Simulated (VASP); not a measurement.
Here is a VASP 6.6.1 calculation.

File POSCAR:

```
ZnO
1.0
    3.2353522091      0.0000000000      0.0000000000
   -1.6176761045      2.8018972033      0.0000000000
    0.0000000000      0.0000000000      5.2109131157
Zn O
2 2
Direct
    0.3333333333      0.6666666667      0.4996551080
    0.6666666667      0.3333333333     -0.0003448920
    0.6666666667      0.3333333333      0.3793548920
    0.3333333333      0.6666666667      0.8793548920
```

File INCAR.step1:

```
SYSTEM = ZnO
  PREC = Accurate
  ENCUT = 660
  ISMEAR = 0
  SIGMA = 0.01
  LREAL = .False.
  LASPH = .True.
  NELM = 120
  NBANDS = 26
  GGA = PE
  ALGO = Normal
  EDIFF = 1E-5
  LWAVE = .True.
  LCHARG = .False.
  GGA_COMPAT = .False.
```

The input INCAR.step2:

```
SYSTEM = ZnO
  PREC = Accurate
  ENCUT = 660
  EDIFF = 1E-6
  ISMEAR = 0
  SIGMA = 0.01
  LREAL = .False.
  LASPH = .True.
  NELM = 120
  ALGO = Normal
  ISIF = 2
  LWAVE = .False.
  LCHARG = .False.
  METAGGA = R2SCAN
  LMIXTAU = .True.
  NBANDS = 26
  ISTART = 1
  GGA_COMPAT = .False.
```

Contents of KPOINTS:

```
Automatic mesh
0
Gamma
  9 9 4
  0 0 0
```

Potentials or basis: VASP PAW PBE potentials, release 64 (Zn, O).

Command:

```console
$ cat potpaw_PBE.64/Zn/POTCAR potpaw_PBE.64/O/POTCAR > POTCAR
$ cp INCAR.step1 INCAR
$ mpirun -np 1 vasp_std > vasp.out
$ cp INCAR.step2 INCAR
$ mpirun -np 1 vasp_std > vasp.out
```

Question: What does it give for the band gap on the k mesh?

Answer: 1.24 eV.

Question: What does it give for the pressure?

Answer: 0.6 GPa.

Caveat: the PAW data sets were made with another functional, which shifts forces and pressure a little.

**What was measured.**

From “Electronic structure of alkaline earth and post-transition metal oxides”, 2009, arxiv:0908.1581, for a bulk crystal of ZnO: band gap 3.37 eV.

A measured gap of ZnO is 3.37 eV (quoted in “Electronic structure of alkaline earth and post-transition metal oxides”, 2009, arxiv:0908.1581); the calculated 1.24 eV misses it by -2.13 eV. So large a miss can be the level of theory's own, or it may mean another phase, state or a wrong row. The value is that of r2SCAN, without temperature or zero-point motion.

Time and hardware: the r2SCAN single point behind this (4 atoms in its input) took 1.9 min of wall time on one MPI rank of Intel Xeon 8481C. The host was shared with other jobs.
